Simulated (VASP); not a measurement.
# C (P1) in VASP: single point with r2SCAN

Aim: the single point of C with r2SCAN.

Everything below comes from runs of VASP 6.6.1. Logs are shortened: lines on timing, memory, paths and dates and some standing lists are left out, and cuts for length are marked.

## (1) The cell of the first run

The typed cell holds 8 atoms: a = 3.638 Å, b = 3.539 Å, c = 3.941 Å, α = 89.81°, β = 94.78°, γ = 84.73°.

## (2) Single point, r2SCAN (atoms moved at random and the cell strained at random)

File POSCAR:

```
C
1.0
    3.6304586775     -0.1652646158      0.1580465884
    0.1652646158     -3.5354861576     -0.0097806820
   -0.1580465884     -0.0097806820     -3.9377441536
C
8
Direct
    0.5106975328      0.0439041250     -0.0479674716
    0.0275881363      0.4266587482     -0.0679677593
   -0.0295584980     -0.0545086697      0.4625329888
    0.4517847558      0.4593366985      0.6014217784
    0.6588284006      0.7961028668      0.7778112314
    0.1853578696      0.2628412240      0.6670585880
    0.3318883984      0.7820595968      0.3026682212
    0.8634134046      0.2836054105      0.3044424230
```

File INCAR.step1:

```
SYSTEM = C
ALGO = Normal ; EDIFF = 1E-5
ENCUT = 660 ; GGA = PE
GGA_COMPAT = .FALSE. ; ISMEAR = 0
LASPH = .TRUE. ; LCHARG = .FALSE.
LREAL = .FALSE. ; LWAVE = .TRUE.
NBANDS = 26 ; NELM = 120
PREC = Accurate ; SIGMA = 0.05
```

File INCAR.step2:

```
SYSTEM = C
ALGO = Normal ; EDIFF = 1E-6
ENCUT = 660 ; GGA_COMPAT = .FALSE.
ISIF = 2 ; ISMEAR = 0
ISTART = 1 ; LASPH = .TRUE.
LCHARG = .TRUE. ; LELF = .TRUE.
LMIXTAU = .TRUE. ; LREAL = .FALSE.
LVHAR = .TRUE. ; LWAVE = .FALSE.
METAGGA = R2SCAN ; NBANDS = 26
NELM = 120 ; PREC = Accurate
SIGMA = 0.05
```

File KPOINTS:

```
k-points
0
G
  6 6 6
  0 0 0
```

Potentials or basis: VASP PAW PBE potentials, release 64 (C).

Started as:

```
$ cat potpaw_PBE.64/C/POTCAR > POTCAR
$ cp INCAR.step1 INCAR
$ mpirun -np 1 vasp_std > vasp.out
$ cp INCAR.step2 INCAR
$ mpirun -np 1 vasp_std > vasp.out
```

OUTCAR:

```text
SYSTEM = C
   EDIFF = 1E-6
   ENCUT = 660
   ISIF = 2
   ISMEAR = 0
   ISTART = 1
   LASPH = .TRUE.
   LREAL = .FALSE.
   METAGGA = R2SCAN
   NELM = 120
   PREC = Accurate

 ion  position               nearest neighbor table
   1  0.511  0.044  0.952-   5 1.23   6 1.69   7 1.86   4 2.00   8 2.05
   2  0.028  0.427  0.932-   6 1.34   8 1.72   5 1.85
   3  0.970  0.945  0.463-   8 1.36   7 1.57   6 1.61   5 1.86
   4  0.452  0.459  0.601-   6 1.29   5 1.60   7 1.64   1 2.00   8 2.03
   5  0.659  0.796  0.778-   1 1.23   4 1.60   2 1.85   3 1.86
   6  0.185  0.263  0.667-   4 1.29   2 1.34   3 1.61   1 1.69   8 1.77
   7  0.332  0.782  0.303-   3 1.57   4 1.64   1 1.86
   8  0.863  0.284  0.304-   3 1.36   2 1.72   6 1.77   4 2.03   1 2.05

  LATTYP: Found a triclinic cell.
 ALAT       =     4.8367477832
 B/A-ratio  =     0.7520866158
 C/A-ratio  =     1.0969847225
 COS(alpha) =     0.0006103851
 COS(beta)  =     0.4904268413
 COS(gamma) =     0.6848646276

  Lattice vectors:

 A1 = (  -3.4651940617,  -3.3702215418,  -0.1678272704)
 A2 = (  -3.6304586775,   0.1652646158,  -0.1580465884)
 A3 = (   0.0072180274,  -3.5452668396,  -3.9475248356)

Analysis of symmetry for initial positions (statically):
=====================================================================
 Subroutine PRICEL returns:
 Original cell was already a primitive cell.

 Routine SETGRP: Setting up the symmetry group for a
 triclinic supercell.

 Subroutine GETGRP returns: Found  1 space group operations
 (whereof  1 operations were pure point group operations)
 out of a pool of  2 trial point group operations.

The static configuration has the point symmetry C_1 .

Analysis of symmetry for dynamics (positions and initial velocities):
=====================================================================
 Subroutine PRICEL returns:
 Original cell was already a primitive cell.

 Routine SETGRP: Setting up the symmetry group for a
 triclinic supercell.

 Subroutine GETGRP returns: Found  1 space group operations
 (whereof  1 operations were pure point group operations)
 out of a pool of  2 trial point group operations.

The dynamic configuration has the point symmetry C_1 .

 Subroutine INISYM returns: Found  1 space group operations
 (whereof  1 operations are pure point group operations),
 and found     1 'primitive' translations

----------------------------------------------------------------------------------------

                                     Primitive cell

  volume of cell :      50.3459

  direct lattice vectors                    reciprocal lattice vectors
     3.630458678 -0.165264616  0.158046588     0.276521659  0.012956666 -0.011130746
     0.165264616 -3.535486158 -0.009780682    -0.012956666 -0.283455572  0.001224088
    -0.158046588 -0.009780682 -3.937744154     0.011130746  0.001224088 -0.254402295

  length of vectors
     3.637653272  3.539360172  3.940926719     0.277048726  0.283754180  0.254648620

  position of ions in fractional coordinates (direct lattice)
     0.510697533  0.043904125  0.952032528
     0.027588136  0.426658748  0.932032241
     0.970441502  0.945491330  0.462532989
     0.451784756  0.459336699  0.601421778
     0.658828401  0.796102867  0.777811231
     0.185357870  0.262841224  0.667058588
     0.331888398  0.782059597  0.302668221
     0.863413405  0.283605411  0.304442423

  ion indices of the primitive-cell ions
   primitive index   ion index
                 1           1
                 2           2
                 3           3
                 4           4
                 5           5
                 6           6
                 7           7
                 8           8

----------------------------------------------------------------------------------------

 KPOINTS: k-points

Automatic generation of k-mesh.
 Grid dimensions read from file:
 generate k-points for:    6    6    6

 Generating k-lattice:

  Cartesian coordinates                     Fractional coordinates (reciprocal lattice)
     0.046086943  0.002159444 -0.001855124     0.166666667  0.000000000 -0.000000000
    -0.002159444 -0.047242595  0.000204015     0.000000000  0.166666667  0.000000000
     0.001855124  0.000204015 -0.042400382     0.000000000  0.000000000  0.166666667

  Length of vectors
     0.046174788  0.047292363  0.042441437

  Shift w.r.t. Gamma in fractional coordinates (k-lattice)
     0.000000000  0.000000000  0.000000000

 Subroutine IBZKPT returns following result:
 ===========================================

 Found    112 irreducible k-points:

 Following reciprocal coordinates:
            Coordinates               Weight
  0.000000  0.000000  0.000000      1.000000
  0.166667 -0.000000 -0.000000      2.000000
  0.333333  0.000000 -0.000000      2.000000
  0.500000 -0.000000  0.000000      1.000000
 -0.000000  0.166667  0.000000      2.000000
  0.166667  0.166667 -0.000000      2.000000
[... 16 lines left out ...]
  0.333333  0.000000  0.166667      2.000000
  0.500000 -0.000000  0.166667      2.000000
 [... further k-points ...]
   k-points           NKPTS =    112   k-points in BZ     NKDIM =    112   number of bands    NBANDS=     26
   number of dos      NEDOS =    301   number of ions     NIONS =      8
   total plane-waves  NPLWV =  32400
   dimension x,y,z NGX =    30 NGY =   30 NGZ =   36
   dimension x,y,z NGXF=    60 NGYF=   60 NGZF=   72
   ions per type =               8
   NGX,Y,Z   is equivalent  to a cutoff of  13.71, 14.09, 15.19 a.u.
   NGXF,Y,Z  is equivalent  to a cutoff of  27.42, 28.18, 30.37 a.u.
 SYSTEM =  C
   PREC   = accura    normal or accurate (medium, high low for compatibility)
   ISTART =      1    job   : 0-new  1-cont  2-samecut
   ICHARG =      0    charge: 1-file 2-atom 10-const
   ISPIN  =      1    spin polarized calculation?
   LNONCOLLINEAR =      F non collinear calculations
   LSORBIT =      F    spin-orbit coupling
   LASPH  =      T    aspherical Exc in radial PAW
   ENCUT  =  660.0 eV  48.51 Ry    6.96 a.u.   7.62  7.41  8.26*2*pi/ulx,y,z
   NELM   =    120;   NELMIN=  2; NELMDL=  0     # of ELM steps
   EDIFF  = 0.1E-05   stopping-criterion for ELM
   LREAL  =      F    real-space projection
[... 7 lines left out ...]
   TEBEG  =    0.0;   TEEND  =   0.0 temperature during run
   PSTRESS=    0.0 pullay stress
   NELECT =      32.0000    total number of electrons
   NUPDOWN=      -1.0000    fix difference up-down
   EMIN   =  10.00;   EMAX   =-10.00  energy-range for DOS
   EFERMI =   0.00;   METHOD = LEGACY
   ISMEAR =     0;   SIGMA  =   0.05  broadening in eV -4-tet -1-fermi 0-gaus
   EFERMI_NEDOS =   21; number of points for ismear=-14 and -15
   IALGO  =     38    algorithm
   IMIX   =      4    mixing-type and parameters
     AMIX     =   0.40;   BMIX     =  1.00
     AMIX_MAG =   1.60;   BMIX_MAG =  1.00
  volume/ion in A,a.u.               =       6.29        42.47
  Fermi-wavevector in a.u.,A,eV,Ry     =   1.407570  2.659922 26.956586  1.981253
  Thomas-Fermi vector in A             =   2.529816
   LORBIT       =      0    0 simple, 1 ext, 2 COOP (PROOUT), +10 PAW based schemes
   METAGGA = R2SCAN    functional components
   LHFCALC =     F    Hartree Fock is set to
   AEXX    =    0.0000 exact exchange contribution
   IVDW    =     0    specifies the selected vdW correction
   LEPSILON=     F    determine dielectric tensor
   LRPA    =     F    only Hartree local field effects (RPA)
 non-spin polarized calculation
 Gauss-broadening in eV      SIGMA  =   0.05
  energy-cutoff  :      660.00
  volume of cell :       50.35
 maximum number of plane-waves:      1958
   NGX = 15   NGY = 15   NGZ = 17

 number of electron      31.9999999 magnetization

 Free energy of the ion-electron system (eV)
  ---------------------------------------------------
  ext. energy  EPLUGINS =         0.00000000
  ---------------------------------------------------
  free energy    TOTEN  =       -58.98414694 eV

  energy without entropy =      -58.98234623  energy(sigma->0) =      -58.98324658

 E-fermi :   8.9276     XC(G=0): -13.7652

 val. band max:        8.9270314449   @ k =   0.0000   0.0000   0.0000
 cond. band min:       8.9329065692   @ k =   0.3333   0.1667   0.5000
 fundamental gap:      0.0058751244
 Fermi energy:         8.9276177470

 k-point     1 :       0.0000    0.0000    0.0000
  band No.  band energies     occupation
      1     -14.4580      2.00000
      2      -8.4831      2.00000
      3      -7.5985      2.00000
      4      -5.7243      2.00000
      5      -4.3399      2.00000
      6      -3.3819      2.00000
[... 18 lines left out ...]
     25      16.8979      0.00000
     26      20.1027      0.00000

 k-point     2 :       0.1667   -0.0000   -0.0000
  band No.  band energies     occupation
      1     -14.2407      2.00000
      2      -9.1419      2.00000
      3      -7.4988      2.00000
      4      -5.8367      2.00000
      5      -4.1311      2.00000
      6      -3.2222      2.00000
[... 18 lines left out ...]
     25      17.4403      0.00000
     26      19.9346      0.00000

 k-point     3 :       0.3333    0.0000   -0.0000
  band No.  band energies     occupation
      1     -13.6436      2.00000
      2     -10.4783      2.00000
      3      -7.2868      2.00000
      4      -5.8061      2.00000
      5      -3.8615      2.00000
      6      -2.5816      2.00000
[... 18 lines left out ...]
     25      18.3051      0.00000
     26      19.2771      0.00000

 k-point     4 :       0.5000   -0.0000    0.0000
  band No.  band energies     occupation
      1     -13.1222      2.00000
      2     -11.3138      2.00000
      3      -7.1677      2.00000
      4      -5.7402      2.00000
      5      -3.7851      2.00000
      6      -2.0256      2.00000
[... 18 lines left out ...]
     25      18.4819      0.00000
     26      19.0217      0.00000

 k-point     5 :      -0.0000    0.1667    0.0000
  band No.  band energies     occupation
      1     -14.2276      2.00000
      2      -8.6518      2.00000
      3      -8.2014      2.00000
      4      -5.6166      2.00000
      5      -4.2978      2.00000
      6      -3.1655      2.00000
[... 18 lines left out ...]
     25      17.4811      0.00000
     26      20.0875      0.00000

 k-point     6 :       0.1667    0.1667   -0.0000
  band No.  band energies     occupation
      1     -14.0536      2.00000
      2      -9.1635      2.00000
      3      -7.8286      2.00000
      4      -5.3787      2.00000
      5      -4.7896      2.00000
      6      -3.2076      2.00000
[... 427 lines left out ...]
 k-point    21 :       0.0000    0.0000    0.1667
  band No.  band energies     occupation
      1     -14.3137      2.00000
      2      -9.1316      2.00000
      3      -7.4012      2.00000
      4      -5.8829      2.00000
      5      -4.2298      2.00000
      6      -2.7994      2.00000
[... 18 lines left out ...]
     25      17.5923      0.00000
     26      19.5101      0.00000

 k-point    22 :       0.1667    0.0000    0.1667
  band No.  band energies     occupation
      1     -14.0684      2.00000
      2      -9.6096      2.00000
      3      -7.4891      2.00000
      4      -6.1508      2.00000
      5      -3.9200      2.00000
      6      -2.6677      2.00000
[... 18 lines left out ...]
     25      18.2449      0.00000
     26      19.6864      0.00000

 k-point    23 :       0.3333    0.0000    0.1667
  band No.  band energies     occupation
      1     -13.4637      2.00000
      2     -10.5661      2.00000
      3      -7.6600      2.00000
      4      -6.2307      2.00000
      5      -3.5815      2.00000
      6      -2.2634      2.00000
[... 18 lines left out ...]
     25      18.7186      0.00000
     26      19.0497      0.00000

 k-point    24 :       0.5000   -0.0000    0.1667
  band No.  band energies     occupation
      1     -13.0272      2.00000
      2     -11.1492      2.00000
      3      -7.5824      2.00000
      4      -6.2699      2.00000
      5      -3.6601      2.00000
      6      -2.0279      2.00000
[... 18 lines left out ...]
     25      18.5295      0.00000
     26      19.3567      0.00000

 [... further k-points ...]
[... 5 lines left out ...]
  --------------------------------------------------------------------------------------
  -------------------------------------------------------------------------------------
  Total       13.6095658     18.5898162     -2.4897182      9.0393442      8.0023447     -3.7430914
  in kB      433.1021618    591.5904824    -79.2312081    287.6623387    254.6615267   -119.1177585
  external PRESSURE =     315.1538120 kB  Pullay stress =       0.0000000 kB

 VOLUME and BASIS-vectors are now :
 -----------------------------------------------------------------------------
  energy-cutoff  :      660.00
  volume of cell :       50.35
      direct lattice vectors                 reciprocal lattice vectors
     3.630458678 -0.165264616  0.158046588     0.276521659  0.012956666 -0.011130746
     0.165264616 -3.535486158 -0.009780682    -0.012956666 -0.283455572  0.001224088
    -0.158046588 -0.009780682 -3.937744154     0.011130746  0.001224088 -0.254402295

 POSITION                                       TOTAL-FORCE (eV/Angst)
 -----------------------------------------------------------------------------------
      1.71086     -0.24893     -3.66858        -4.884811     -4.465109     -9.327267
      0.02336     -1.52212     -3.66992        -4.762425     -6.363585     -9.753407
      3.60630     -3.50768     -1.67721         3.867670      0.399652     -0.126867
      1.62105     -1.70452     -2.30133         9.363075    -10.169027      9.213615
      2.40049     -2.93110     -2.96648         8.701284     12.391018      6.616471
      0.61095     -0.96643     -2.59998        -3.419170      6.152598     -3.627472
      1.28632     -2.82277     -1.14703        -4.498004      3.004698      1.624066
      3.13334     -1.14835     -1.06513        -4.367620     -0.950244      5.380860
 -----------------------------------------------------------------------------------
    total drift:                                0.000026      0.000216     -0.000135

  FREE ENERGIE OF THE ION-ELECTRON SYSTEM (eV)
  ---------------------------------------------------
  free  energy   TOTEN  =       -58.9841469374 eV

  energy  without entropy=      -58.9823462322  energy(sigma->0) =      -58.98324658
```

Wall time 6.4 min (1 thread of Oxide Virtual Turin-like, shared host); peak memory 0.23 GiB.

Results:

```yaml
Free_energy: -58.9841 eV
Pressure: 31.5 GPa
Largest_force: 16.612 eV/Å
Band_gap_on_the_k_mesh: zero (bands 16 and 17 overlap by 0.83 eV)
```

Forces in eV/Å, atoms in the order of the input:
```
C    -4.885  -4.465  -9.327
C    -4.762  -6.364  -9.753
C     3.868   0.400  -0.127
C     9.363 -10.169   9.214
C     8.701  12.391   6.616
C    -3.419   6.153  -3.627
C    -4.498   3.005   1.624
C    -4.368  -0.950   5.381
```

Stress tensor (GPa, compression positive):
```
 43.31  28.77 -11.91
 28.77  59.16  25.47
-11.91  25.47  -7.92
```

Caveat: the cell differs from its parent crystal (atoms moved at random and the cell strained at random); the stress differs along the axes, from -8 to 59 GPa; the PAW data sets were made with another functional, which shifts forces and pressure a little.
